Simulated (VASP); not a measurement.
# CsBr (Fm-3m) in VASP: single point with PBE

Aim: the single point of CsBr with PBE.

Everything below comes from runs of VASP 6.6.1. Logs are shortened: lines on timing, memory, paths and dates and some standing lists are left out, and cuts for length are marked.

## 1. The cell of the first run

The structure is cubic, space group Fm-3m (No. 225). The conventional cell has a = 6.891 Å, b = 6.891 Å, c = 6.891 Å, α = 90.00°, β = 90.00°, γ = 90.00°. Within 4.5 Å of Cs (site symmetry m-3m) lie 6 Br at 3.45 Å. Br (site symmetry m-3m) has 6 Cs at 3.45 Å within 4.5 Å.

## 2. Single point, PBE

Input file INCAR:

```
PREC = Accurate
ENCUT = 500
EDIFF = 1E-6
ISMEAR = 0
SIGMA = 0.105
LREAL = False
LASPH = True
NELM = 120
ALGO = Normal
ISIF = 2
LWAVE = False
LCHARG = False
GGA = PE
NBANDS = 15
GGA_COMPAT = False
```

Input file KPOINTS:

```
regular mesh
0
Gamma
  7 7 7
```

Input file POSCAR:

```
CsBr
1.0
    0.0000000000      3.4457370000      3.4457370000
    3.4457370000      0.0000000000      3.4457370000
    3.4457370000      3.4457370000      0.0000000000
Cs Br
1 1
Direct
    0.0000000000      0.0000000000      0.0000000000
    0.5000000000      0.5000000000      0.5000000000
```

Potentials or basis: VASP PAW PBE potentials, release 64 (Cs_sv, Br).

Started as:

```sh
$ cat potpaw_PBE.64/Cs_sv/POTCAR potpaw_PBE.64/Br/POTCAR > POTCAR
$ mpirun -np 1 vasp_std > vasp.out
```

OUTCAR:

```text
PREC = Accurate
   ENCUT = 500
   EDIFF = 1E-6
   ISMEAR = 0
   LREAL = False
   LASPH = True
   NELM = 120
   ISIF = 2
   GGA = PE

 ion  position               nearest neighbor table
   1  0.000  0.000  0.000-
   2  0.500  0.500  0.500-

  LATTYP: Found a face centered cubic cell.
 ALAT       =     6.8914740000

  Lattice vectors:

 A1 = (   0.0000000000,   3.4457370000,   3.4457370000)
 A2 = (   3.4457370000,   0.0000000000,   3.4457370000)
 A3 = (   3.4457370000,   3.4457370000,   0.0000000000)

Analysis of symmetry for initial positions (statically):
=====================================================================
 Subroutine PRICEL returns:
 Original cell was already a primitive cell.

 Routine SETGRP: Setting up the symmetry group for a
 face centered cubic supercell.

 Subroutine GETGRP returns: Found 48 space group operations
 (whereof 48 operations were pure point group operations)
 out of a pool of 48 trial point group operations.

The static configuration has the point symmetry O_h .

Analysis of symmetry for dynamics (positions and initial velocities):
=====================================================================
 Subroutine PRICEL returns:
 Original cell was already a primitive cell.

 Routine SETGRP: Setting up the symmetry group for a
 face centered cubic supercell.

 Subroutine GETGRP returns: Found 48 space group operations
 (whereof 48 operations were pure point group operations)
 out of a pool of 48 trial point group operations.

The dynamic configuration has the point symmetry O_h .

 Subroutine INISYM returns: Found 48 space group operations
 (whereof 48 operations are pure point group operations),
 and found     1 'primitive' translations

----------------------------------------------------------------------------------------

                                     Primitive cell

  volume of cell :      81.8232

  direct lattice vectors                    reciprocal lattice vectors
     0.000000000  3.445737000  3.445737000    -0.145106838  0.145106838  0.145106838
     3.445737000  0.000000000  3.445737000     0.145106838 -0.145106838  0.145106838
     3.445737000  3.445737000  0.000000000     0.145106838  0.145106838 -0.145106838

  length of vectors
     4.873007998  4.873007998  4.873007998     0.251332416  0.251332416  0.251332416

  position of ions in fractional coordinates (direct lattice)
     0.000000000  0.000000000  0.000000000
     0.500000000  0.500000000  0.500000000

  ion indices of the primitive-cell ions
   primitive index   ion index
                 1           1
                 2           2

----------------------------------------------------------------------------------------

 KPOINTS: regular mesh

Automatic generation of k-mesh.
 Grid dimensions read from file:
 generate k-points for:    7    7    7

 Generating k-lattice:

  Cartesian coordinates                     Fractional coordinates (reciprocal lattice)
    -0.020729548  0.020729548  0.020729548     0.142857143  0.000000000  0.000000000
     0.020729548 -0.020729548  0.020729548     0.000000000  0.142857143  0.000000000
     0.020729548  0.020729548 -0.020729548     0.000000000  0.000000000  0.142857143

  Length of vectors
     0.035904631  0.035904631  0.035904631

  Shift w.r.t. Gamma in fractional coordinates (k-lattice)
     0.000000000  0.000000000  0.000000000

 Subroutine IBZKPT returns following result:
 ===========================================

 Found     20 irreducible k-points:

 Following reciprocal coordinates:
            Coordinates               Weight
  0.000000  0.000000  0.000000      1.000000
  0.142857  0.000000  0.000000      8.000000
  0.285714  0.000000  0.000000      8.000000
  0.428571  0.000000  0.000000      8.000000
  0.142857  0.142857  0.000000      6.000000
  0.285714  0.142857  0.000000     24.000000
[... 12 lines left out ...]
 -0.428571  0.428571  0.142857     24.000000
 -0.285714  0.428571  0.142857     24.000000
   k-points           NKPTS =     20   k-points in BZ     NKDIM =     20   number of bands    NBANDS=     15
   number of dos      NEDOS =    301   number of ions     NIONS =      2
   total plane-waves  NPLWV =  46656
   dimension x,y,z NGX =    36 NGY =   36 NGZ =   36
   dimension x,y,z NGXF=    72 NGYF=   72 NGZF=   72
   ions per type =               1   1
   NGX,Y,Z   is equivalent  to a cutoff of  12.28, 12.28, 12.28 a.u.
   NGXF,Y,Z  is equivalent  to a cutoff of  24.56, 24.56, 24.56 a.u.
 SYSTEM =  unknown system
   PREC   = accura    normal or accurate (medium, high low for compatibility)
   ISTART =      0    job   : 0-new  1-cont  2-samecut
   ICHARG =      2    charge: 1-file 2-atom 10-const
   ISPIN  =      1    spin polarized calculation?
   LNONCOLLINEAR =      F non collinear calculations
   LSORBIT =      F    spin-orbit coupling
   LASPH  =      T    aspherical Exc in radial PAW
   ENCUT  =  500.0 eV  36.75 Ry    6.06 a.u.   8.88  8.88  8.88*2*pi/ulx,y,z
   NELM   =    120;   NELMIN=  2; NELMDL= -5     # of ELM steps
   EDIFF  = 0.1E-05   stopping-criterion for ELM
   LREAL  =      F    real-space projection
   EDIFFG = 0.1E-04   stopping-criterion for IOM
   NSW    =      0    number of steps for IOM
   IBRION =     -1    ionic relax: 0-MD 1-quasi-New 2-CG
   NFREE  =      0    steps in history (QN), initial steepest desc. (CG)
   ISIF   =      2    stress and relaxation
   ISYM   =      2    0-nonsym 1-usesym 2-fastsym
   POTIM  = 0.5000    time-step for ionic-motion
   TEBEG  =    0.0;   TEEND  =   0.0 temperature during run
   PSTRESS=    0.0 pullay stress
   NELECT =      16.0000    total number of electrons
   NUPDOWN=      -1.0000    fix difference up-down
   EMIN   =  10.00;   EMAX   =-10.00  energy-range for DOS
   EFERMI =   0.00;   METHOD = LEGACY
   ISMEAR =     0;   SIGMA  =   0.10  broadening in eV -4-tet -1-fermi 0-gaus
   EFERMI_NEDOS =   21; number of points for ismear=-14 and -15
   IALGO  =     38    algorithm
   IMIX   =      4    mixing-type and parameters
     AMIX     =   0.40;   BMIX     =  1.00
     AMIX_MAG =   1.60;   BMIX_MAG =  1.00
  volume/ion in A,a.u.               =      40.91       276.09
  Fermi-wavevector in a.u.,A,eV,Ry     =   0.950217  1.795649 12.284863  0.902912
  Thomas-Fermi vector in A             =   2.078573
   LORBIT       =      0    0 simple, 1 ext, 2 COOP (PROOUT), +10 PAW based schemes
   GGA     = PE    functional components
   LHFCALC =     F    Hartree Fock is set to
   AEXX    =    0.0000 exact exchange contribution
   IVDW    =     0    specifies the selected vdW correction
   LEPSILON=     F    determine dielectric tensor
   LRPA    =     F    only Hartree local field effects (RPA)
 non-spin polarized calculation
 Gauss-broadening in eV      SIGMA  =   0.10
  energy-cutoff  :      500.00
  volume of cell :       81.82
 maximum number of plane-waves:      2102
   NGX = 17   NGY = 17   NGZ = 17

 number of electron      15.9999998 magnetization

 Free energy of the ion-electron system (eV)
  ---------------------------------------------------
  ext. energy  EPLUGINS =         0.00000000
  ---------------------------------------------------
  free energy    TOTEN  =        -5.92014713 eV

  energy without entropy =       -5.92014713  energy(sigma->0) =       -5.92014713

 E-fermi :  -0.2819     XC(G=0):  -7.7415

 val. band max:       -0.8024661405   @ k =   0.4286   0.4286   0.0000
 cond. band min:       3.9849281384   @ k =   0.0000   0.0000   0.0000
 fundamental gap:      4.7873942789
 Fermi energy:        -0.2818720019

 k-point     1 :       0.0000    0.0000    0.0000
  band No.  band energies     occupation
      1     -19.8880      2.00000
      2     -13.0086      2.00000
      3      -6.6440      2.00000
      4      -6.6440      2.00000
      5      -6.6440      2.00000
      6      -0.8373      2.00000
      7      -0.8373      2.00000
      8      -0.8373      2.00000
      9       3.9849      0.00000
     10       5.6521      0.00000
     11       5.6521      0.00000
     12       5.6521      0.00000
     13       6.5582      0.00000
     14       6.5582      0.00000
     15       9.4754      0.00000

 k-point     2 :       0.1429    0.0000    0.0000
  band No.  band energies     occupation
      1     -19.8783      2.00000
      2     -13.0290      2.00000
      3      -6.6526      2.00000
      4      -6.6441      2.00000
      5      -6.6441      2.00000
      6      -1.0632      2.00000
      7      -0.9530      2.00000
      8      -0.9530      2.00000
      9       4.5078      0.00000
     10       5.6002      0.00000
     11       5.9062      0.00000
     12       5.9062      0.00000
     13       6.9494      0.00000
     14       6.9494      0.00000
     15      10.2177      0.00000

 k-point     3 :       0.2857    0.0000    0.0000
  band No.  band energies     occupation
      1     -19.8564      2.00000
      2     -13.0749      2.00000
      3      -6.6723      2.00000
      4      -6.6440      2.00000
      5      -6.6440      2.00000
      6      -1.4818      2.00000
      7      -1.1926      2.00000
      8      -1.1926      2.00000
      9       5.6712      0.00000
     10       5.7561      0.00000
     11       6.6307      0.00000
     12       6.6307      0.00000
     13       7.9727      0.00000
     14       7.9727      0.00000
     15      11.2657      0.00000
[... 271 lines left out ...]
 k-point    19 :      -0.4286    0.4286    0.1429
  band No.  band energies     occupation
      1     -19.8262      2.00000
      2     -13.0504      2.00000
      3      -7.0788      2.00000
      4      -6.9199      2.00000
      5      -6.7220      2.00000
      6      -1.2132      2.00000
      7      -0.9326      2.00000
      8      -0.8284      2.00000
      9       4.6641      0.00000
     10       6.6790      0.00000
     11       7.3440      0.00000
     12       8.3057      0.00000
     13       8.7441      0.00000
     14       9.0592      0.00000
     15      10.1425      0.00000

 k-point    20 :      -0.2857    0.4286    0.1429
  band No.  band energies     occupation
      1     -19.8244      2.00000
      2     -13.0614      2.00000
      3      -7.0595      2.00000
      4      -6.9489      2.00000
      5      -6.6529      2.00000
      6      -1.4223      2.00000
      7      -0.9497      2.00000
      8      -0.8393      2.00000
      9       5.3921      0.00000
     10       6.1455      0.00000
     11       7.2861      0.00000
     12       8.1482      0.00000
     13       8.8920      0.00000
     14       9.5243      0.00000
     15      10.9077      0.00000

------------------------ aborting loop because EDIFF is reached ----------------------------------------

  FORCE on cell =-STRESS in cart. coord.  units (eV):
  Direction    XX          YY          ZZ          XY          YZ          ZX
  --------------------------------------------------------------------------------------
  -------------------------------------------------------------------------------------
  Total        1.9327491      1.9327491      1.9327491      0.0000000      0.0000000     -0.0000000
  in kB       37.8451032     37.8451032     37.8451032      0.0000000      0.0000000     -0.0000000
  external PRESSURE =      37.8451032 kB  Pullay stress =       0.0000000 kB

 VOLUME and BASIS-vectors are now :
 -----------------------------------------------------------------------------
  energy-cutoff  :      500.00
  volume of cell :       81.82
      direct lattice vectors                 reciprocal lattice vectors
     0.000000000  3.445737000  3.445737000    -0.145106838  0.145106838  0.145106838
     3.445737000  0.000000000  3.445737000     0.145106838 -0.145106838  0.145106838
     3.445737000  3.445737000  0.000000000     0.145106838  0.145106838 -0.145106838

 POSITION                                       TOTAL-FORCE (eV/Angst)
 -----------------------------------------------------------------------------------
      0.00000      0.00000      0.00000        -0.000000     -0.000000     -0.000000
      3.44574      3.44574      3.44574         0.000000      0.000000      0.000000
 -----------------------------------------------------------------------------------
    total drift:                                0.000000      0.000000      0.000000

  FREE ENERGIE OF THE ION-ELECTRON SYSTEM (eV)
  ---------------------------------------------------
  free  energy   TOTEN  =        -5.9201471251 eV

  energy  without entropy=       -5.9201471251  energy(sigma->0) =       -5.92014713
```

It took 11 s on 1 thread of Intel Xeon 6975P-C (Granite Rapids), shared host; peak memory 0.21 GiB.

What came out:

```
Free energy            : -5.9201 eV
Pressure               : 3.8 GPa
Band gap on the k mesh : 4.79 eV (least direct gap 4.82 eV)
```

Caveat: the cell stands under pressure; spin-orbit coupling is left out, which moves the levels of the heavy elements; an odd mesh through Γ misses points on the zone boundary, where band edges can lie.
